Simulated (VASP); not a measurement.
# Sb (R-3m) in VASP: single point with r2SCAN

Aim: the single point of Sb with r2SCAN.

All numbers are computed with VASP 6.6.1; they aren't measurements. Logs are shortened: lines on timing, memory, paths and dates and some standing lists are left out, and cuts for length are marked.

## (1) The cell of the first run

It takes space group R-3m (No. 166, trigonal). Conventional cell: a = 4.255 Å, b = 4.255 Å, c = 11.098 Å, α = 90.00°, β = 90.00°, γ = 120.00°. Within 3.8 Å of Sb (site symmetry 3m) lie 6 Sb at 2.87 to 3.31 Å.

## (2) Single point, r2SCAN, non-collinear spin, zero start, spin-orbit coupling (29.00 Å³/atom)

File POSCAR:

```
Sb
1.0
    2.1273467550      1.2282242217      3.6992676200
   -2.1273467550      1.2282242217      3.6992676200
    0.0000000000     -2.4564484433      3.6992676200
Sb
2
Direct
    0.2336185135      0.2336185135      0.2336185135
    0.7663814865      0.7663814865      0.7663814865
```

File INCAR.step1:

```
SYSTEM = Sb
PREC = Accurate
ENCUT = 550
ISMEAR = 0
SIGMA = 0.05
LREAL = .False.
LASPH = .True.
NELM = 200
MAGMOM = 0 0 0 0 0 0
LSORBIT = .True.
GGA_COMPAT = .False.
NBANDS = 42
GGA = PE
ALGO = Normal
EDIFF = 1E-5
LWAVE = .True.
LCHARG = .False.
```

File INCAR.step2:

```
SYSTEM = Sb
PREC = Accurate
ENCUT = 550
EDIFF = 1E-6
ISMEAR = 0
SIGMA = 0.05
LREAL = .False.
LASPH = .True.
NELM = 200
ALGO = Normal
ISIF = 2
LWAVE = .False.
LCHARG = .False.
MAGMOM = 0 0 0 0 0 0
LORBIT = 11
LSORBIT = .True.
GGA_COMPAT = .False.
LORBMOM = .True.
METAGGA = R2SCAN
LMIXTAU = .True.
NBANDS = 42
ISTART = 1
```

File KPOINTS:

```
regular mesh
0
Gamma
  6 6 6
  0 0 0
```

Potentials or basis: VASP PAW PBE potentials, release 64 (Sb_d_GW).

Launch:

```
$ cat potpaw_PBE.64/Sb_d_GW/POTCAR > POTCAR
$ cp INCAR.step1 INCAR
$ mpirun -np 1 vasp_ncl > vasp.out
$ cp INCAR.step2 INCAR
$ mpirun -np 1 vasp_ncl > vasp.out
```

OUTCAR:

```text
SYSTEM = Sb
   PREC = Accurate
   ENCUT = 550
   EDIFF = 1E-6
   ISMEAR = 0
   LREAL = .False.
   LASPH = .True.
   NELM = 200
   ISIF = 2
   LORBIT = 11
   LSORBIT = .True.
   METAGGA = R2SCAN
   ISTART = 1

 ion  position               nearest neighbor table
   1  0.234  0.234  0.234-   2 2.87   2 2.87   2 2.87   2 3.31   2 3.31   2 3.31
   2  0.766  0.766  0.766-   1 2.87   1 2.87   1 2.87   1 3.31   1 3.31   1 3.31

  LATTYP: Found a trigonal (rhomboedric) cell.
 ALAT       =     4.4405765255
 COS(alpha) =     0.5409839742

  Lattice vectors:

 A1 = (   2.1273467550,   1.2282242217,   3.6992676200)
 A2 = (  -2.1273467550,   1.2282242217,   3.6992676200)
 A3 = (   0.0000000000,  -2.4564484433,   3.6992676200)

Analysis of symmetry for initial positions (statically):
=====================================================================
 Subroutine PRICEL returns:
 Original cell was already a primitive cell.

 Routine SETGRP: Setting up the symmetry group for a
 trigonal (rhombohedral) supercell.

 Subroutine GETGRP returns: Found 12 space group operations
 (whereof 12 operations were pure point group operations)
 out of a pool of 12 trial point group operations.

The static configuration has the point symmetry D_3d.

Analysis of symmetry for dynamics (positions and initial velocities):
=====================================================================
 Subroutine PRICEL returns:
 Original cell was already a primitive cell.

 Routine SETGRP: Setting up the symmetry group for a
 trigonal (rhombohedral) supercell.

 Subroutine GETGRP returns: Found 12 space group operations
 (whereof 12 operations were pure point group operations)
 out of a pool of 12 trial point group operations.

The dynamic configuration has the point symmetry D_3d.

Analysis of structural, dynamic, and magnetic symmetry:
=====================================================================
 Subroutine PRICEL returns:
 Original cell was already a primitive cell.

 Routine SETGRP: Setting up the symmetry group for a
 trigonal (rhombohedral) supercell.

 Subroutine GETGRP returns: Found 12 space group operations
 (whereof 12 operations were pure point group operations)
 out of a pool of 12 trial point group operations.

The overall configuration has the point symmetry D_3d.

 Subroutine INISYM returns: Found 12 space group operations
 (whereof 12 operations are pure point group operations),
 and found     1 'primitive' translations

----------------------------------------------------------------------------------------

                                     Primitive cell

  volume of cell :      57.9940

  direct lattice vectors                    reciprocal lattice vectors
     2.127346755  1.228224222  3.699267620     0.235034556  0.135697264  0.090107926
    -2.127346755  1.228224222  3.699267620    -0.235034556  0.135697264  0.090107926
     0.000000000 -2.456448443  3.699267620     0.000000000 -0.271394528  0.090107926

  length of vectors
     4.440576526  4.440576526  4.440576526     0.285962285  0.285962285  0.285962285

  position of ions in fractional coordinates (direct lattice)
     0.233618513  0.233618513  0.233618513
     0.766381487  0.766381487  0.766381487

  ion indices of the primitive-cell ions
   primitive index   ion index
                 1           1
                 2           2

----------------------------------------------------------------------------------------

 KPOINTS: regular mesh

Automatic generation of k-mesh.
 Grid dimensions read from file:
 generate k-points for:    6    6    6

 Generating k-lattice:

  Cartesian coordinates                     Fractional coordinates (reciprocal lattice)
     0.039172426  0.022616211  0.015017988     0.166666667  0.000000000  0.000000000
    -0.039172426  0.022616211  0.015017988     0.000000000  0.166666667  0.000000000
     0.000000000 -0.045232421  0.015017988     0.000000000  0.000000000  0.166666667

  Length of vectors
     0.047660381  0.047660381  0.047660381

  Shift w.r.t. Gamma in fractional coordinates (k-lattice)
     0.000000000  0.000000000  0.000000000

 Subroutine IBZKPT returns following result:
 ===========================================
[... 62 lines left out ...]
   EFERMI =   0.00;   METHOD = LEGACY
   ISMEAR =     0;   SIGMA  =   0.05  broadening in eV -4-tet -1-fermi 0-gaus
   EFERMI_NEDOS =   21; number of points for ismear=-14 and -15
   IALGO  =     38    algorithm
   IMIX   =      4    mixing-type and parameters
     AMIX     =   0.40;   BMIX     =  1.00
     AMIX_MAG =   1.60;   BMIX_MAG =  1.00
  volume/ion in A,a.u.               =      29.00       195.68
  Fermi-wavevector in a.u.,A,eV,Ry     =   1.314178  2.483437 23.498138  1.727064
  Thomas-Fermi vector in A             =   2.444449
   LORBIT       =     11    0 simple, 1 ext, 2 COOP (PROOUT), +10 PAW based schemes
   METAGGA = R2SCAN    functional components
   LHFCALC =     F    Hartree Fock is set to
   AEXX    =    0.0000 exact exchange contribution
   IVDW    =     0    specifies the selected vdW correction
   LEPSILON=     F    determine dielectric tensor
   LRPA    =     F    only Hartree local field effects (RPA)
 Gauss-broadening in eV      SIGMA  =   0.05
  energy-cutoff  :      550.00
  volume of cell :       57.99
 maximum number of plane-waves:      3444
 NGX is ok and might be reduce to    36

 number of electron      30.0000000 magnetization      -0.0000000     -0.0000000     -0.0000000

 number of electron      30.0000000 magnetization       0.0000000      0.0000000      0.0000000

 number of electron      30.0000000 magnetization      -0.0000000     -0.0000000      0.0000000

 number of electron      30.0000000 magnetization       0.0000000      0.0000000     -0.0000000

 Free energy of the ion-electron system (eV)
  ---------------------------------------------------
  ext. energy  EPLUGINS =         0.00000000
  ---------------------------------------------------
  free energy    TOTEN  =       -51.63646294 eV

  energy without entropy =      -51.63572129  energy(sigma->0) =      -51.63609211

 E-fermi :   5.9839     XC(G=0): -10.8723

 val. band max:        5.9791467817   @ k =   0.5000   0.5000   0.5000
 cond. band min:       6.0087079902   @ k =   0.3333   0.1667   0.1667
 fundamental gap:      0.0295612086
 Fermi energy:         5.9838671438

 k-point     1 :       0.0000    0.0000    0.0000
  band No.  band energies     occupation
      1     -25.2269      1.00000
      2     -25.2269      1.00000
      3     -25.2035      1.00000
      4     -25.2035      1.00000
      5     -25.1654      1.00000
      6     -25.1654      1.00000
[... 1069 lines left out ...]
     41      16.7329      0.00000
     42      16.8331      0.00000

 [... further k-points ...]

------------------------ aborting loop because EDIFF is reached ----------------------------------------

  FORCE on cell =-STRESS in cart. coord.  units (eV):
  Direction    XX          YY          ZZ          XY          YZ          ZX
  --------------------------------------------------------------------------------------
  -------------------------------------------------------------------------------------
  Total        1.6770274      1.6770274      1.4702378      0.0000000      0.0000000      0.0000000
  in kB       46.3305865     46.3305866     40.6176904      0.0000000      0.0000000      0.0000000
  external PRESSURE =      44.4262878 kB  Pullay stress =       0.0000000 kB

 VOLUME and BASIS-vectors are now :
 -----------------------------------------------------------------------------
  energy-cutoff  :      550.00
  volume of cell :       57.99
      direct lattice vectors                 reciprocal lattice vectors
     2.127346755  1.228224222  3.699267620     0.235034556  0.135697264  0.090107926
    -2.127346755  1.228224222  3.699267620    -0.235034556  0.135697264  0.090107926
     0.000000000 -2.456448443  3.699267620     0.000000000 -0.271394528  0.090107926

 POSITION                                       TOTAL-FORCE (eV/Angst)
 -----------------------------------------------------------------------------------
      0.00000      0.00000      2.59265         0.000000      0.000000      0.130044
      0.00000      0.00000      8.50515         0.000000     -0.000000     -0.130044
 -----------------------------------------------------------------------------------
    total drift:                               -0.000000     -0.000000      0.000000

  FREE ENERGIE OF THE ION-ELECTRON SYSTEM (eV)
  ---------------------------------------------------
  free  energy   TOTEN  =       -51.6364629353 eV

  energy  without entropy=      -51.6357212914  energy(sigma->0) =      -51.63609211

 orbital moment (x)

 # of ion     p       d       f       tot
 ------------------------------------------------
  1         0.000   0.000  -0.000   0.000
  2         0.000   0.000  -0.000   0.000
 ------------------------------------------------
            0.000   0.000  -0.000   0.000

 orbital moment (y)

 # of ion     p       d       f       tot
 ------------------------------------------------
  1        -0.000  -0.000  -0.000  -0.000
  2         0.000   0.000   0.000   0.000
 ------------------------------------------------
           -0.000  -0.000   0.000  -0.000

 orbital moment (z)

 # of ion     p       d       f       tot
 ------------------------------------------------
  1         0.000   0.000   0.000   0.000
  2        -0.000  -0.000  -0.000  -0.000
 ------------------------------------------------
           -0.000  -0.000  -0.000  -0.000

 Spin-Orbit-Coupling matrix elements

 Ion:    1  E_soc:     -0.2295088
 l=   1
     0.0000000    -0.0247791    -0.0243702
    -0.0247791     0.0000000    -0.0247791
    -0.0243702    -0.0247791     0.0000000
 l=   2
     0.0000000    -0.0027165     0.0000000    -0.0027165    -0.0108977
    -0.0027165     0.0000000    -0.0081780    -0.0027063    -0.0027165
     0.0000000    -0.0081780     0.0000000    -0.0081780     0.0000000
    -0.0027165    -0.0027063    -0.0081780     0.0000000    -0.0027165
    -0.0108977    -0.0027165     0.0000000    -0.0027165     0.0000000
 l=   3
     0.0000000     0.0000000     0.0000000     0.0000000     0.0000000     0.0000000     0.0000000
     0.0000000     0.0000000     0.0000000     0.0000000     0.0000000     0.0000000     0.0000000
     0.0000000     0.0000000     0.0000000     0.0000000     0.0000000     0.0000000     0.0000000
     0.0000000     0.0000000     0.0000000     0.0000000     0.0000000     0.0000000     0.0000000
     0.0000000     0.0000000     0.0000000     0.0000000     0.0000000     0.0000000     0.0000000
     0.0000000     0.0000000     0.0000000     0.0000000     0.0000000     0.0000000     0.0000000
     0.0000000     0.0000000     0.0000000     0.0000000     0.0000000     0.0000000     0.0000000

 Ion:    2  E_soc:     -0.2295088
 l=   1
     0.0000000    -0.0247791    -0.0243702
    -0.0247791     0.0000000    -0.0247791
    -0.0243702    -0.0247791     0.0000000
 l=   2
     0.0000000    -0.0027165     0.0000000    -0.0027165    -0.0108977
    -0.0027165     0.0000000    -0.0081780    -0.0027063    -0.0027165
     0.0000000    -0.0081780     0.0000000    -0.0081780     0.0000000
    -0.0027165    -0.0027063    -0.0081780     0.0000000    -0.0027165
    -0.0108977    -0.0027165     0.0000000    -0.0027165     0.0000000
 l=   3
     0.0000000     0.0000000     0.0000000     0.0000000     0.0000000     0.0000000     0.0000000
     0.0000000     0.0000000     0.0000000     0.0000000     0.0000000     0.0000000     0.0000000
     0.0000000     0.0000000     0.0000000     0.0000000     0.0000000     0.0000000     0.0000000
     0.0000000     0.0000000     0.0000000     0.0000000     0.0000000     0.0000000     0.0000000
     0.0000000     0.0000000     0.0000000     0.0000000     0.0000000     0.0000000     0.0000000
     0.0000000     0.0000000     0.0000000     0.0000000     0.0000000     0.0000000     0.0000000
     0.0000000     0.0000000     0.0000000     0.0000000     0.0000000     0.0000000     0.0000000

 total charge

# of ion       s       p       d       f       tot
--------------------------------------------------
    1        1.142   1.417  10.010   0.010  12.579
    2        1.142   1.417  10.010   0.010  12.579
--------------------------------------------------
tot          2.285   2.834  20.019   0.020  25.159

 magnetization (x)

# of ion       s       p       d       f       tot
--------------------------------------------------
    1        0.000   0.000   0.000   0.000   0.000
    2        0.000   0.000  -0.000   0.000   0.000
--------------------------------------------------
tot          0.000   0.000  -0.000   0.000   0.000

 magnetization (y)

# of ion       s       p       d       f       tot
--------------------------------------------------
    1        0.000   0.000   0.000   0.000   0.000
    2        0.000   0.000   0.000   0.000   0.000
--------------------------------------------------
tot          0.000   0.000   0.000   0.000   0.000

 magnetization (z)

# of ion       s       p       d       f       tot
--------------------------------------------------
    1        0.000   0.000   0.000   0.000   0.000
    2        0.000   0.000   0.000   0.000   0.000
--------------------------------------------------
tot          0.000   0.000   0.000   0.000   0.000
```

Run time: 12 min. Hardware: 1 thread of Intel Xeon 6975P-C (Granite Rapids), shared host; peak memory 0.53 GiB.

What came out:

```yaml
Free_energy: -51.6365 eV
Pressure: 4.4 GPa
Largest_force: 0.130 eV/Å
Net_moment: 0.00 μB per cell
Valence_electrons_inside_the_program's_atomic_spheres: Sb 12.58
```

Forces in eV/Å, atoms in the order of the input:
```
Sb   0.000  0.000  0.130
Sb   0.000  0.000 -0.130
```

Moments on the atoms (μB; x, y, z):
```
Sb  0.00 0.00 0.00
Sb  0.00 0.00 0.00
```

Caveat: the cell stands under pressure; the PAW data sets were made with another functional, which shifts forces and pressure a little.
